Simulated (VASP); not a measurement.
# RuRh2 (P4_2/nmc) in VASP: relaxation of cell and atoms with PBE

Aim: the relaxation of cell and atoms of RuRh2 with PBE.

Everything below comes from runs of VASP 6.6.1. Logs are shortened: lines on timing, memory, paths and dates and some standing lists are left out, and cuts for length are marked.

## Step 1: The cell of the first run

The structure is tetragonal, space group P4_2/nmc (No. 137). The conventional cell has a = 3.856 Å, b = 3.856 Å, c = 5.551 Å, α = 90.00°, β = 90.00°, γ = 90.00°. Within 3.0 Å of Ru (site symmetry -4m2) lie 8 Rh at 2.23 to 2.54 Å. Within 3.0 Å of Rh (site symmetry 2mm) lie 4 Ru at 2.23 to 2.54 Å and 6 Rh at 2.78 Å.

## Step 2: Relaxation of cell and atoms, PBE

Input file INCAR:

```
ALGO = Normal ; EDIFF = 1E-7
EDIFFG = -0.04 ; ENCUT = 620
GGA = PE ; GGA_COMPAT = False
IBRION = 2 ; ISIF = 3
ISMEAR = 0 ; LASPH = True
LCHARG = False ; LREAL = False
LWAVE = False ; NELM = 120
NELMIN = 4 ; NSW = 90
PREC = Accurate ; SIGMA = 0.1
```

Input file KPOINTS:

```
k-points
0
Gamma
  4 4 4
```

Input file POSCAR:

```
RuRh2
1.0
    3.8558879683      0.0000000000      0.0000000000
    0.0000000000      3.8558879683      0.0000000000
    0.0000000000      0.0000000000      5.5509946921
Ru Rh
2 4
Direct
    0.0000000000      0.0000000000      0.0000000000
    0.5000000000      0.5000000000      0.5000000000
    0.0000000000      0.5000000000      0.2030000000
    0.0000000000      0.5000000000      0.7030000000
    0.5000000000      0.0000000000      0.2970000000
    0.5000000000      0.0000000000      0.7970000000
```

Potentials or basis: VASP PAW PBE potentials, release 64 (Ru_sv, Rh_sv_GW).

Launch:

```
cat potpaw_PBE.64/Ru_sv/POTCAR potpaw_PBE.64/Rh_sv_GW/POTCAR > POTCAR
mpirun -np 1 vasp_std > vasp.out
```

OUTCAR:

```text
EDIFF = 1E-7
   EDIFFG = -0.04
   ENCUT = 620
   GGA = PE
   IBRION = 2
   ISIF = 3
   ISMEAR = 0
   LASPH = True
   LREAL = False
   NELM = 120
   NELMIN = 4
   NSW = 90
   PREC = Accurate

 ion  position               nearest neighbor table
   1  0.000  0.000  0.000-   3 2.23   6 2.23   3 2.23   6 2.23   5 2.54   4 2.54   5 2.54   4 2.54

   2  0.500  0.500  0.500-   4 2.23   5 2.23   5 2.23   4 2.23   3 2.54   6 2.54   3 2.54   6 2.54

   3  0.000  0.500  0.203-   1 2.23   1 2.23   2 2.54   2 2.54
   4  0.000  0.500  0.703-   2 2.23   2 2.23   1 2.54   1 2.54
   5  0.500  0.000  0.297-   2 2.23   2 2.23   1 2.54   1 2.54
   6  0.500  0.000  0.797-   1 2.23   1 2.23   2 2.54   2 2.54

  LATTYP: Found a simple tetragonal cell.
 ALAT       =     3.8558879683
 C/A-ratio  =     1.4396151386

  Lattice vectors:

 A1 = (   3.8558879683,   0.0000000000,   0.0000000000)
 A2 = (   0.0000000000,   3.8558879683,   0.0000000000)
 A3 = (   0.0000000000,   0.0000000000,   5.5509946921)

Analysis of symmetry for initial positions (statically):
=====================================================================
 Subroutine PRICEL returns:
 Original cell was already a primitive cell.

 Routine SETGRP: Setting up the symmetry group for a
 simple tetragonal supercell.

 Subroutine GETGRP returns: Found 16 space group operations
 (whereof  8 operations were pure point group operations)
 out of a pool of 16 trial point group operations.

The static configuration has the point symmetry D_2d.
 The point group associated with its full space group is D_4h.

Analysis of symmetry for dynamics (positions and initial velocities):
=====================================================================
 Subroutine PRICEL returns:
 Original cell was already a primitive cell.

 Routine SETGRP: Setting up the symmetry group for a
 simple tetragonal supercell.

 Subroutine GETGRP returns: Found 16 space group operations
 (whereof  8 operations were pure point group operations)
 out of a pool of 16 trial point group operations.

The dynamic configuration has the point symmetry D_2d.
 The point group associated with its full space group is D_4h.

 Subroutine INISYM returns: Found 16 space group operations
 (whereof  8 operations are pure point group operations),
 and found     1 'primitive' translations

----------------------------------------------------------------------------------------

                                     Primitive cell

  volume of cell :      82.5315

  direct lattice vectors                    reciprocal lattice vectors
     3.855887968  0.000000000  0.000000000     0.259343635  0.000000000  0.000000000
     0.000000000  3.855887968  0.000000000     0.000000000  0.259343635  0.000000000
     0.000000000  0.000000000  5.550994692     0.000000000  0.000000000  0.180147893

  length of vectors
     3.855887968  3.855887968  5.550994692     0.259343635  0.259343635  0.180147893

  position of ions in fractional coordinates (direct lattice)
     0.000000000  0.000000000  0.000000000
     0.500000000  0.500000000  0.500000000
     0.000000000  0.500000000  0.203000000
     0.000000000  0.500000000  0.703000000
     0.500000000  0.000000000  0.297000000
     0.500000000  0.000000000  0.797000000

  ion indices of the primitive-cell ions
   primitive index   ion index
                 1           1
                 2           2
                 3           3
                 4           4
                 5           5
                 6           6

----------------------------------------------------------------------------------------

 KPOINTS: k-points

Automatic generation of k-mesh.
 Grid dimensions read from file:
 generate k-points for:    4    4    4

 Generating k-lattice:

  Cartesian coordinates                     Fractional coordinates (reciprocal lattice)
     0.064835909  0.000000000  0.000000000     0.250000000  0.000000000  0.000000000
     0.000000000  0.064835909  0.000000000     0.000000000  0.250000000  0.000000000
     0.000000000  0.000000000  0.045036973     0.000000000  0.000000000  0.250000000

  Length of vectors
     0.064835909  0.064835909  0.045036973

  Shift w.r.t. Gamma in fractional coordinates (k-lattice)
     0.000000000  0.000000000  0.000000000

 Subroutine IBZKPT returns following result:
 ===========================================

 Found     18 irreducible k-points:

 Following reciprocal coordinates:
            Coordinates               Weight
  0.000000  0.000000  0.000000      1.000000
  0.250000  0.000000  0.000000      4.000000
  0.500000  0.000000  0.000000      2.000000
  0.250000  0.250000  0.000000      4.000000
  0.500000  0.250000  0.000000      4.000000
  0.500000  0.500000  0.000000      1.000000
[... 10 lines left out ...]
  0.500000  0.250000  0.500000      4.000000
  0.500000  0.500000  0.500000      1.000000
   k-points           NKPTS =     18   k-points in BZ     NKDIM =     18   number of bands    NBANDS=     60
   number of dos      NEDOS =    301   number of ions     NIONS =      6
   total plane-waves  NPLWV =  49152
   dimension x,y,z NGX =    32 NGY =   32 NGZ =   48
   dimension x,y,z NGXF=    64 NGYF=   64 NGZF=   96
   ions per type =               2   4
   NGX,Y,Z   is equivalent  to a cutoff of  13.80, 13.80, 14.38 a.u.
   NGXF,Y,Z  is equivalent  to a cutoff of  27.59, 27.59, 28.75 a.u.
 SYSTEM =  unknown system
   PREC   = accura    normal or accurate (medium, high low for compatibility)
   ISTART =      0    job   : 0-new  1-cont  2-samecut
   ICHARG =      2    charge: 1-file 2-atom 10-const
   ISPIN  =      1    spin polarized calculation?
   LNONCOLLINEAR =      F non collinear calculations
   LSORBIT =      F    spin-orbit coupling
   LASPH  =      T    aspherical Exc in radial PAW
   ENCUT  =  620.0 eV  45.57 Ry    6.75 a.u.   7.83  7.83 11.27*2*pi/ulx,y,z
   NELM   =    120;   NELMIN=  4; NELMDL= -5     # of ELM steps
   EDIFF  = 0.1E-06   stopping-criterion for ELM
   LREAL  =      F    real-space projection
   EDIFFG = -.4E-01   stopping-criterion for IOM
   NSW    =     90    number of steps for IOM
   IBRION =      2    ionic relax: 0-MD 1-quasi-New 2-CG
   NFREE  =      1    steps in history (QN), initial steepest desc. (CG)
   ISIF   =      3    stress and relaxation
   ISYM   =      2    0-nonsym 1-usesym 2-fastsym
   POTIM  = 0.5000    time-step for ionic-motion
   TEBEG  =    0.0;   TEEND  =   0.0 temperature during run
   PSTRESS=    0.0 pullay stress
   NELECT =     100.0000    total number of electrons
   NUPDOWN=      -1.0000    fix difference up-down
   EMIN   =  10.00;   EMAX   =-10.00  energy-range for DOS
   EFERMI =   0.00;   METHOD = LEGACY
   ISMEAR =     0;   SIGMA  =   0.10  broadening in eV -4-tet -1-fermi 0-gaus
   EFERMI_NEDOS =   21; number of points for ismear=-14 and -15
   IALGO  =     38    algorithm
   IMIX   =      4    mixing-type and parameters
     AMIX     =   0.40;   BMIX     =  1.00
     AMIX_MAG =   1.60;   BMIX_MAG =  1.00
  volume/ion in A,a.u.               =      13.76        92.82
  Fermi-wavevector in a.u.,A,eV,Ry     =   1.745293  3.298125 41.443983  3.046047
  Thomas-Fermi vector in A             =   2.817008
   LORBIT       =      0    0 simple, 1 ext, 2 COOP (PROOUT), +10 PAW based schemes
   GGA     = PE    functional components
   LHFCALC =     F    Hartree Fock is set to
   AEXX    =    0.0000 exact exchange contribution
   IVDW    =     0    specifies the selected vdW correction
   LEPSILON=     F    determine dielectric tensor
   LRPA    =     F    only Hartree local field effects (RPA)
 conjugate gradient relaxation of ions
 non-spin polarized calculation
 Gauss-broadening in eV      SIGMA  =   0.10
  energy-cutoff  :      620.00
  volume of cell :       82.53
 maximum number of plane-waves:      2914
 NGX is ok and might be reduce to    32

--------------------------------------- Ionic step        1  -------------------------------------------

 number of electron     100.0000043 magnetization

 Free energy of the ion-electron system (eV)
  ---------------------------------------------------
  ext. energy  EPLUGINS =         0.00000000
  ---------------------------------------------------
  free energy    TOTEN  =       -36.49769428 eV

  energy without entropy =      -36.46369780  energy(sigma->0) =      -36.48069604

 E-fermi :  12.5797     XC(G=0): -13.8590

 val. band max:       12.5766050671   @ k =   0.2500   0.0000   0.5000
 cond. band min:      12.6029158856   @ k =   0.2500   0.0000   0.5000
 fundamental gap:      0.0263108185
 Fermi energy:        12.5796687393

 k-point     1 :       0.0000    0.0000    0.0000
  band No.  band energies     occupation
      1     -66.5679      2.00000
      2     -66.5238      2.00000
      3     -66.4968      2.00000
      4     -66.4782      2.00000
      5     -61.0804      2.00000
      6     -61.0629      2.00000
[... 1160 lines left out ...]
  energy  without entropy=      -36.4636977980  energy(sigma->0) =      -36.48069604

--------------------------------------- Ionic step        2  -------------------------------------------

 number of electron      99.9999949 magnetization

 E-fermi :   2.8795     XC(G=0):  -9.6176

 val. band max:        2.8530303760   @ k =   0.2500   0.0000   0.2500
 cond. band min:       2.8846753599   @ k =   0.2500   0.0000   0.5000
 fundamental gap:      0.0316449839
 Fermi energy:         2.8794874362

 k-point     1 :       0.0000    0.0000    0.0000
  band No.  band energies     occupation
      1     -74.6792      2.00000
      2     -74.6775      2.00000
      3     -74.6772      2.00000
      4     -74.6759      2.00000
      5     -69.4447      2.00000
      6     -69.4447      2.00000
[... 1196 lines left out ...]
  FREE ENERGIE OF THE ION-ELECTRON SYSTEM (eV)
  ---------------------------------------------------
  free  energy   TOTEN  =       -39.7947275459 eV

  energy  without entropy=      -39.7415814226  energy(sigma->0) =      -39.76815448

[... ionic steps 4 to 11 ...]

--------------------------------------- Ionic step       12  -------------------------------------------

 number of electron     100.0000019 magnetization

------------------------ aborting loop because EDIFF is reached ----------------------------------------

  FORCE on cell =-STRESS in cart. coord.  units (eV):
  Direction    XX          YY          ZZ          XY          YZ          ZX
  --------------------------------------------------------------------------------------
  -------------------------------------------------------------------------------------
  Total       -0.0487449     -0.0487449     -0.4036609      0.0000000      0.0000000     -0.0000000
  in kB       -0.7851894     -0.7851894     -6.5022243      0.0000000      0.0000000     -0.0000000
  external PRESSURE =      -2.6908677 kB  Pullay stress =       0.0000000 kB
[... 65 lines left out ...]
  energy  without entropy=      -40.1612766671  energy(sigma->0) =      -40.19529021

--------------------------------------- Ionic step       14  -------------------------------------------

 number of electron      99.9999994 magnetization

 Free energy of the ion-electron system (eV)
  ---------------------------------------------------
  ext. energy  EPLUGINS =         0.00000000
  ---------------------------------------------------
  free energy    TOTEN  =       -40.23482514 eV

  energy without entropy =      -40.16545253  energy(sigma->0) =      -40.20013883

 E-fermi :   9.4433     XC(G=0): -12.7167

 val. band max:        9.4429928694   @ k =   0.0000   0.0000   0.2500
 cond. band min:       9.4503530595   @ k =   0.5000   0.2500   0.0000
 fundamental gap:      0.0073601901
 Fermi energy:         9.4433499329

 k-point     1 :       0.0000    0.0000    0.0000
  band No.  band energies     occupation
      1     -69.2524      2.00000
      2     -69.2320      2.00000
      3     -69.2274      2.00000
      4     -69.2098      2.00000
      5     -63.7257      2.00000
      6     -63.7211      2.00000
[... 1156 lines left out ...]
  FREE ENERGIE OF THE ION-ELECTRON SYSTEM (eV)
  ---------------------------------------------------
  free  energy   TOTEN  =       -40.2348251353 eV

  energy  without entropy=      -40.1654525252  energy(sigma->0) =      -40.20013883

 reached required accuracy - stopping structural energy minimisation
```

Wall time 22 min (1 thread of Intel Xeon Platinum 8488C (Sapphire Rapids), shared host); peak memory 0.28 GiB.

What came out:

```yaml
Free_energy: -40.2348 eV
Relaxed_volume: 16.55 Å³/atom
Relaxed_cell: a = 4.173 Å, b = 4.173 Å, c = 5.703 Å, α = 90.00°, β = 90.00°, γ = 90.00°
Space_group_after_relaxing_to_0.1_Å: I4/mmm (No. 139)
Pressure_after_relaxing: 0.0 GPa
Largest_force_after_relaxing: 0.005 eV/Å
Band_gap_on_the_k_mesh: zero (bands 50 and 51 overlap by 0.34 eV)
```

Forces on the atoms (eV/Å):
```
Ru   0.000  0.000  0.000
Ru   0.000  0.000  0.000
Rh   0.000  0.000  0.005
Rh   0.000  0.000  0.005
Rh   0.000  0.000 -0.005
Rh   0.000  0.000 -0.005
```

Stress tensor (GPa, compression positive):
```
 0.15  0.00  0.00
 0.00  0.15  0.00
 0.00  0.00 -0.32
```

Final structure:
```
Ru Rh
1.0
     4.17306    0.00000    0.00000
     0.00000    4.17306    0.00000
     0.00000    0.00000    5.70279
Ru Rh
2 4
Direct
  0.00000 0.00000 0.00000
  0.50000 0.50000 0.50000
  0.00000 0.50000 0.24427
  0.00000 0.50000 0.74427
  0.50000 0.00000 0.25573
  0.50000 0.00000 0.75573
```

Caveat: the k points lie up to 0.38 Å⁻¹ apart in the final cell; the volume moved by over 15 % at a fixed basis, so the end points are rough.
